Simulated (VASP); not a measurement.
# Mg3ZrN2 (P-6m2) in VASP: further runs

Mg3ZrN2 is run at these levels: PBE; tasks: single point.

All numbers are computed with VASP 6.6.1; they aren't measurements. Logs are shortened: lines on timing, memory, paths and dates and some standing lists are left out, and cuts for length are marked.

### Step 1. The cell of the first run

The structure is hexagonal, space group P-6m2 (No. 187). Conventional cell: a = 3.181 Å, b = 3.181 Å, c = 10.528 Å, α = 90.00°, β = 90.00°, γ = 120.00°. Within 2.8 Å of Mg (site symmetry 3m) lie 3 N at 2.15 Å. Mg (site symmetry -6m2) has 12 Mg at 3.18 to 3.31 Å and 6 N at 4.29 Å within 4.3 Å. Zr (site symmetry -6m2) has 6 N at 2.30 Å and 6 Mg at 3.11 Å and 6 Zr at 3.18 Å within 3.2 Å. Within 2.8 Å of N (site symmetry 3m) lie 3 Mg at 2.15 Å and 3 Zr at 2.30 Å and 1 N at 2.77 Å.

### Step 2. Single point, PBE

File INCAR:

```
SYSTEM = Mg3ZrN2
  PREC = Accurate
  ENCUT = 600
  EDIFF = 1E-6
  ISMEAR = 0
  SIGMA = 0.1
  LREAL = .FALSE.
  LASPH = .TRUE.
  NELM = 120
  ALGO = Normal
  ISIF = 2
  LWAVE = .FALSE.
  LCHARG = .FALSE.
  GGA = PE
  NBANDS = 23
  GGA_COMPAT = .FALSE.
```

File KPOINTS:

```
regular mesh
0
G
  6 6 2
  0 0 0
```

File POSCAR:

```
Mg3ZrN2
1.0
    3.1811696509      0.0000000000      0.0000000000
   -1.5905848254      2.7549737314      0.0000000000
    0.0000000000      0.0000000000     10.5284689478
Mg Zr N
3 1 2
Direct
    0.3333333333      0.6666666667      0.7620583906
    0.3333333333      0.6666666667      0.2379416094
    0.0000000000      0.0000000000      0.5000000000
    0.0000000000      0.0000000000      0.0000000000
    0.6666666667      0.3333333333      0.8683704064
    0.6666666667      0.3333333333      0.1316295936
```

Potentials or basis: VASP PAW PBE potentials, release 64 (Mg, Zr_sv, N).

On the command line:

```bash
$ cat potpaw_PBE.64/Mg/POTCAR potpaw_PBE.64/Zr_sv/POTCAR potpaw_PBE.64/N/POTCAR > POTCAR
$ mpirun -np 1 vasp_std > vasp.out
```

OUTCAR:

```text
SYSTEM = Mg3ZrN2
   PREC = Accurate
   ENCUT = 600
   EDIFF = 1E-6
   ISMEAR = 0
   LREAL = .FALSE.
   LASPH = .TRUE.
   NELM = 120
   ISIF = 2
   GGA = PE

 ion  position               nearest neighbor table
   1  0.333  0.667  0.762-   5 2.15   5 2.15   5 2.15   4 3.11   4 3.11   4 3.11   3 3.31   3 3.31
                             3 3.31
   2  0.333  0.667  0.238-   6 2.15   6 2.15   6 2.15   4 3.11   4 3.11   4 3.11   3 3.31   3 3.31
                             3 3.31
   3  0.000  0.000  0.500-   2 3.31   1 3.31   2 3.31   1 3.31   2 3.31   1 3.31
   4  0.000  0.000  0.000-   5 2.30   6 2.30   5 2.30   6 2.30   5 2.30   6 2.30   1 3.11   2 3.11
                             1 3.11   2 3.11   1 3.11   2 3.11
   5  0.667  0.333  0.868-   1 2.15   1 2.15   1 2.15   4 2.30   4 2.30   4 2.30
   6  0.667  0.333  0.132-   2 2.15   2 2.15   2 2.15   4 2.30   4 2.30   4 2.30

  LATTYP: Found a hexagonal cell.
 ALAT       =     3.1811696509
 C/A-ratio  =     3.3096219640

  Lattice vectors:

 A1 = (   3.1811696509,   0.0000000000,   0.0000000000)
 A2 = (  -1.5905848254,   2.7549737314,   0.0000000000)
 A3 = (   0.0000000000,   0.0000000000,  10.5284689478)

Analysis of symmetry for initial positions (statically):
=====================================================================
 Subroutine PRICEL returns:
 Original cell was already a primitive cell.

 Routine SETGRP: Setting up the symmetry group for a
 hexagonal supercell.

 Subroutine GETGRP returns: Found 12 space group operations
 (whereof 12 operations were pure point group operations)
 out of a pool of 24 trial point group operations.

The static configuration has the point symmetry D_3h.

Analysis of symmetry for dynamics (positions and initial velocities):
=====================================================================
 Subroutine PRICEL returns:
 Original cell was already a primitive cell.

 Routine SETGRP: Setting up the symmetry group for a
 hexagonal supercell.

 Subroutine GETGRP returns: Found 12 space group operations
 (whereof 12 operations were pure point group operations)
 out of a pool of 24 trial point group operations.

The dynamic configuration has the point symmetry D_3h.

 Subroutine INISYM returns: Found 12 space group operations
 (whereof 12 operations are pure point group operations),
 and found     1 'primitive' translations

----------------------------------------------------------------------------------------

                                     Primitive cell

  volume of cell :      92.2719

  direct lattice vectors                    reciprocal lattice vectors
     3.181169651  0.000000000  0.000000000     0.314349786  0.181489934  0.000000000
    -1.590584825  2.754973731  0.000000000     0.000000000  0.362979868  0.000000000
     0.000000000  0.000000000 10.528468948     0.000000000  0.000000000  0.094980572

  length of vectors
     3.181169651  3.181169651 10.528468948     0.362979867  0.362979868  0.094980572

  position of ions in fractional coordinates (direct lattice)
     0.333333333  0.666666667  0.762058391
     0.333333333  0.666666667  0.237941609
     0.000000000  0.000000000  0.500000000
     0.000000000  0.000000000  0.000000000
     0.666666667  0.333333333  0.868370406
     0.666666667  0.333333333  0.131629594

  ion indices of the primitive-cell ions
   primitive index   ion index
                 1           1
                 2           2
                 3           3
                 4           4
                 5           5
                 6           6

----------------------------------------------------------------------------------------

 KPOINTS: regular mesh

Automatic generation of k-mesh.
 Grid dimensions read from file:
 generate k-points for:    6    6    2

 Generating k-lattice:

  Cartesian coordinates                     Fractional coordinates (reciprocal lattice)
     0.052391631  0.030248322  0.000000000     0.166666667  0.000000000  0.000000000
     0.000000000  0.060496645  0.000000000     0.000000000  0.166666667  0.000000000
     0.000000000  0.000000000  0.047490286     0.000000000  0.000000000  0.500000000

  Length of vectors
     0.060496645  0.060496645  0.047490286

  Shift w.r.t. Gamma in fractional coordinates (k-lattice)
     0.000000000  0.000000000  0.000000000

 Subroutine IBZKPT returns following result:
 ===========================================

 Found     14 irreducible k-points:

 Following reciprocal coordinates:
            Coordinates               Weight
  0.000000  0.000000  0.000000      1.000000
  0.166667  0.000000  0.000000      6.000000
  0.333333  0.000000  0.000000      6.000000
  0.500000  0.000000  0.000000      3.000000
  0.166667  0.166667  0.000000      6.000000
  0.333333  0.166667  0.000000     12.000000
  0.333333  0.333333  0.000000      2.000000
  0.000000  0.000000  0.500000      1.000000
  0.166667  0.000000  0.500000      6.000000
  0.333333  0.000000  0.500000      6.000000
  0.500000  0.000000  0.500000      3.000000
  0.166667  0.166667  0.500000      6.000000
  0.333333  0.166667  0.500000     12.000000
  0.333333  0.333333  0.500000      2.000000
   k-points           NKPTS =     14   k-points in BZ     NKDIM =     14   number of bands    NBANDS=     23
   number of dos      NEDOS =    301   number of ions     NIONS =      6
   total plane-waves  NPLWV =  65856
   dimension x,y,z NGX =    28 NGY =   28 NGZ =   84
   dimension x,y,z NGXF=    56 NGYF=   56 NGZF=  168
   ions per type =               3   1   2
   NGX,Y,Z   is equivalent  to a cutoff of  14.63, 14.63, 13.26 a.u.
   NGXF,Y,Z  is equivalent  to a cutoff of  29.27, 29.27, 26.53 a.u.
 SYSTEM =  Mg3ZrN2
   PREC   = accura    normal or accurate (medium, high low for compatibility)
   ISTART =      0    job   : 0-new  1-cont  2-samecut
   ICHARG =      2    charge: 1-file 2-atom 10-const
   ISPIN  =      1    spin polarized calculation?
   LNONCOLLINEAR =      F non collinear calculations
   LSORBIT =      F    spin-orbit coupling
   LASPH  =      T    aspherical Exc in radial PAW
   ENCUT  =  600.0 eV  44.10 Ry    6.64 a.u.   6.35  6.35 21.03*2*pi/ulx,y,z
   NELM   =    120;   NELMIN=  2; NELMDL= -5     # of ELM steps
   EDIFF  = 0.1E-05   stopping-criterion for ELM
   LREAL  =      F    real-space projection
   EDIFFG = 0.1E-04   stopping-criterion for IOM
   NSW    =      0    number of steps for IOM
   IBRION =     -1    ionic relax: 0-MD 1-quasi-New 2-CG
   NFREE  =      0    steps in history (QN), initial steepest desc. (CG)
   ISIF   =      2    stress and relaxation
   ISYM   =      2    0-nonsym 1-usesym 2-fastsym
   POTIM  = 0.5000    time-step for ionic-motion
   TEBEG  =    0.0;   TEEND  =   0.0 temperature during run
   PSTRESS=    0.0 pullay stress
   NELECT =      28.0000    total number of electrons
   NUPDOWN=      -1.0000    fix difference up-down
   EMIN   =  10.00;   EMAX   =-10.00  energy-range for DOS
   EFERMI =   0.00;   METHOD = LEGACY
   ISMEAR =     0;   SIGMA  =   0.10  broadening in eV -4-tet -1-fermi 0-gaus
   EFERMI_NEDOS =   21; number of points for ismear=-14 and -15
   IALGO  =     38    algorithm
   IMIX   =      4    mixing-type and parameters
     AMIX     =   0.40;   BMIX     =  1.00
     AMIX_MAG =   1.60;   BMIX_MAG =  1.00
  volume/ion in A,a.u.               =      15.38       103.78
  Fermi-wavevector in a.u.,A,eV,Ry     =   1.100114  2.078914 16.466460  1.210251
  Thomas-Fermi vector in A             =   2.236520
   LORBIT       =      0    0 simple, 1 ext, 2 COOP (PROOUT), +10 PAW based schemes
   GGA     = PE    functional components
   LHFCALC =     F    Hartree Fock is set to
   AEXX    =    0.0000 exact exchange contribution
   IVDW    =     0    specifies the selected vdW correction
   LEPSILON=     F    determine dielectric tensor
   LRPA    =     F    only Hartree local field effects (RPA)
 non-spin polarized calculation
 Gauss-broadening in eV      SIGMA  =   0.10
  energy-cutoff  :      600.00
  volume of cell :       92.27
 maximum number of plane-waves:      3102
 NGX is ok and might be reduce to    28

 number of electron      28.0000001 magnetization

 Free energy of the ion-electron system (eV)
  ---------------------------------------------------
  ext. energy  EPLUGINS =         0.00000000
  ---------------------------------------------------
  free energy    TOTEN  =       -34.51113930 eV

  energy without entropy =      -34.49026677  energy(sigma->0) =      -34.50070303

 E-fermi :   5.4580     XC(G=0):  -9.9653

 val. band max:        5.4522718100   @ k =   0.1667   0.1667   0.0000
 cond. band min:       5.4865372004   @ k =   0.1667   0.1667   0.5000
 fundamental gap:      0.0342653904
 Fermi energy:         5.4580157365

 k-point     1 :       0.0000    0.0000    0.0000
  band No.  band energies     occupation
      1     -43.4761      2.00000
      2     -21.7422      2.00000
      3     -21.1301      2.00000
      4     -21.1301      2.00000
      5      -9.6635      2.00000
      6      -8.4758      2.00000
[... 15 lines left out ...]
     22      10.6456      0.00000
     23      13.5571      0.00000

 k-point     2 :       0.1667    0.0000    0.0000
  band No.  band energies     occupation
      1     -43.4481      2.00000
      2     -21.6822      2.00000
      3     -21.3827      2.00000
      4     -21.1818      2.00000
      5      -9.3244      2.00000
      6      -8.4515      2.00000
[... 15 lines left out ...]
     22      11.5604      0.00000
     23      12.5236      0.00000

 k-point     3 :       0.3333    0.0000    0.0000
  band No.  band energies     occupation
      1     -43.3915      2.00000
      2     -21.8557      2.00000
      3     -21.5596      2.00000
      4     -21.2834      2.00000
      5      -8.6352      2.00000
      6      -8.4106      2.00000
[... 15 lines left out ...]
     22      10.8560      0.00000
     23      12.8482      0.00000
[... 235 lines left out ...]
 k-point    13 :       0.3333    0.1667    0.5000
  band No.  band energies     occupation
      1     -43.3629      2.00000
      2     -21.9632      2.00000
      3     -21.4972      2.00000
      4     -21.4634      2.00000
      5      -8.3773      2.00000
      6      -8.2688      2.00000
[... 15 lines left out ...]
     22      10.7611      0.00000
     23      11.5019      0.00000

 k-point    14 :       0.3333    0.3333    0.5000
  band No.  band energies     occupation
      1     -43.3486      2.00000
      2     -21.8539      2.00000
      3     -21.7233      2.00000
      4     -21.4659      2.00000
      5      -8.3471      2.00000
      6      -8.0778      2.00000
[... 15 lines left out ...]
     22      10.8964      0.00000
     23      11.2488      0.00000

------------------------ aborting loop because EDIFF is reached ----------------------------------------

  FORCE on cell =-STRESS in cart. coord.  units (eV):
  Direction    XX          YY          ZZ          XY          YZ          ZX
  --------------------------------------------------------------------------------------
  -------------------------------------------------------------------------------------
  Total       -0.0288480     -0.0288480     -0.1177041     -0.0000000      0.0000000      0.0000000
  in kB       -0.5009064     -0.5009064     -2.0437731     -0.0000000      0.0000000      0.0000000
  external PRESSURE =      -1.0151953 kB  Pullay stress =       0.0000000 kB

 VOLUME and BASIS-vectors are now :
 -----------------------------------------------------------------------------
  energy-cutoff  :      600.00
  volume of cell :       92.27
      direct lattice vectors                 reciprocal lattice vectors
     3.181169651  0.000000000  0.000000000     0.314349786  0.181489934  0.000000000
    -1.590584825  2.754973731  0.000000000     0.000000000  0.362979868  0.000000000
     0.000000000  0.000000000 10.528468948     0.000000000  0.000000000  0.094980572

 POSITION                                       TOTAL-FORCE (eV/Angst)
 -----------------------------------------------------------------------------------
     -0.00000      1.83665      8.02331         0.000000     -0.000000     -0.005424
     -0.00000      1.83665      2.50516         0.000000     -0.000000      0.005424
      0.00000      0.00000      5.26423         0.000000     -0.000000      0.000000
      0.00000      0.00000      0.00000         0.000000     -0.000000      0.000000
      1.59058      0.91832      9.14261        -0.000000     -0.000000     -0.003468
      1.59058      0.91832      1.38586        -0.000000      0.000000      0.003468
 -----------------------------------------------------------------------------------
    total drift:                               -0.000000      0.000000      0.000000

  FREE ENERGIE OF THE ION-ELECTRON SYSTEM (eV)
  ---------------------------------------------------
  free  energy   TOTEN  =       -34.5111392973 eV

  energy  without entropy=      -34.4902667703  energy(sigma->0) =      -34.50070303
```

Run time: 55 s. Hardware: 1 thread of Intel Xeon (Emerald Rapids), shared host; peak memory 0.26 GiB.

Results:

```
Free energy            : -34.5111 eV
Pressure               : -0.1 GPa
Largest force          : 0.005 eV/Å
Band gap on the k mesh : zero (bands 14 and 15 overlap by 0.79 eV)
```

Forces in eV/Å, atoms in the order of the input:
```
Mg   0.000  0.000 -0.005
Mg   0.000  0.000  0.005
Mg   0.000  0.000  0.000
Zr   0.000  0.000  0.000
N    0.000  0.000 -0.003
N    0.000  0.000  0.003
```

Levels at points of the mesh, in eV from the Fermi level:
| k point | band 10 | band 11 | band 12 | band 13 | band 14 | band 15 | band 16 | band 17 | band 18 | band 19 |
| --- | --- | --- | --- | --- | --- | --- | --- | --- | --- | --- |
| (0.00, 0.00, 0.00) | -2.98 | -2.98 | -2.19 | -2.19 | -1.06 | 0.35 | 2.29 | 3.24 | 3.24 | 3.62 |
| (0.50, 0.00, 0.00) | -3.54 | -2.75 | -2.25 | -1.44 | -0.84 | 0.07 | 0.68 | 1.97 | 4.30 | 4.35 |
| (0.00, 0.00, 0.50) | -2.98 | -2.93 | -2.79 | -2.19 | -2.19 | 1.73 | 2.07 | 2.96 | 3.24 | 3.24 |
| (0.50, 0.00, 0.50) | -3.54 | -2.87 | -2.25 | -1.20 | -0.80 | -0.22 | 1.03 | 1.86 | 3.07 | 4.60 |

Caveat: the k points lie up to 0.38 Å⁻¹ apart, too coarse for converged energies and pressures of a metal.

### Step 3. Single point, PBE

This run uses another cell than the first one, of 22.97 Å³/atom.

File INCAR:

```
SYSTEM = Mg3ZrN2
ALGO = Normal ; EDIFF = 1E-6
ENCUT = 600 ; GGA = PE
GGA_COMPAT = .FALSE. ; ISIF = 2
ISMEAR = 0 ; LASPH = .TRUE.
LCHARG = .TRUE. ; LELF = .TRUE.
LREAL = .FALSE. ; LVHAR = .TRUE.
LWAVE = .FALSE. ; NBANDS = 23
NELM = 120 ; PREC = Accurate
SIGMA = 0.2
```

File KPOINTS:

```
k-points
0
G
  4 4 3
  0 0 0
```

File POSCAR:

```
Mg3ZrN2
1.0
    5.1120533993      0.0000000000      0.0000000000
   -2.5560266997      4.4271681093      0.0000000000
    0.0000000000      0.0000000000      6.0907203292
Mg Zr N
3 1 2
Direct
    0.0000000000      0.0000000000      0.0000000000
    0.6666666667      0.3333333333      0.2015840996
    0.6666666667      0.3333333333      0.7984159004
    0.3333333333      0.6666666667      0.0000000000
    0.6666666667      0.3333333333      0.5000000000
    0.3333333333      0.6666666667      0.5000000000
```

Potentials or basis: VASP PAW PBE potentials, release 64 (Mg, Zr_sv, N).

On the command line:

```bash
$ cat potpaw_PBE.64/Mg/POTCAR potpaw_PBE.64/Zr_sv/POTCAR potpaw_PBE.64/N/POTCAR > POTCAR
$ mpirun -np 1 vasp_std > vasp.out
```

Wall time 59 s (1 thread of Intel Xeon (Emerald Rapids), shared host); peak memory 0.29 GiB.

It converged, with:

```yaml
Free_energy: -20.4839 eV
Pressure: 0.2 GPa
Largest_force: 0.032 eV/Å
Band_gap_on_the_k_mesh: zero (bands 14 and 15 overlap by 0.37 eV)
```

Forces in eV/Å, atoms in the order of the input:
```
Mg   0.000  0.000  0.000
Mg   0.000  0.000 -0.032
Mg   0.000  0.000  0.032
Zr   0.000  0.000  0.000
N    0.000  0.000  0.000
N    0.000  0.000  0.000
```

Stress tensor (GPa, compression positive):
```
0.14 0.00 0.00
0.00 0.14 0.00
0.00 0.00 0.27
```

Levels at points of the mesh, in eV from the Fermi level:
```csv
k point,band 12,band 13,band 14,band 15,band 16,band 17
"(0.00, 0.00, 0.00)",-1.04,-0.85,0.25,0.25,0.61,0.61
"(0.50, 0.00, 0.00)",-0.97,-0.41,-0.01,0.07,0.30,0.38
```

The gap in the log of VASP goes by the Fermi energy; the results here count the filled bands.